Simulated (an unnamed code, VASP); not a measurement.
# InP: VASP beside the unnamed code

```
CELL_PARAMETERS angstrom
0.00000 2.71231 2.71231
2.71231 0.00000 2.71231
2.71231 2.71231 0.00000
ATOMIC_POSITIONS crystal
In 0.00000 0.00000 0.00000
P 0.50000 0.50000 0.50000
```

Alike in both runs: task single point; functional PBE0; k mesh 4 × 4 × 4; occupations fermi-dirac, width 0.05 eV; no spin polarisation.

|  | VASP | unnamed code |
| --- | --- | --- |
| version | VASP 6.6.1 | unnamed code |
| potentials or method | VASP PAW PBE potentials, release 64 (In_d, P) | unnamed-code PAW |
| plane-wave cutoff (eV) | 520 | 420 |
| valence electrons in the cell | 18 | 18 |

VASP gave:

| Property | Result |
| --- | --- |
| gap on the k mesh at the Fermi level (eV) | none |
| pressure (GPa) | 2.6 |

Q: What did the unnamed code give for the same quantities?

A: gap on the k mesh at the Fermi level (eV): none; pressure (GPa): 2.8.

A gap of «none» marks a metal or a gap that the smearing closes. With one functional, cell and mesh, what is left measures potentials, basis and numerics.

The k mesh is coarse, so the values compare programs but aren't converged.

Time and hardware:

- unnamed code: 11 s of wall time on 2 threads of an Arm Neoverse N1, started by `dft run input.yaml --threads 2 --pin off --max-ram 5632MiB --backend cpu --events-out ev --progress --plain --runs-dir out`.

Each time is that of a single run on a shared host, so it is rough. A run may also have computed things that aren't shown. The unnamed code was a development build. These times show the scale of the cost.
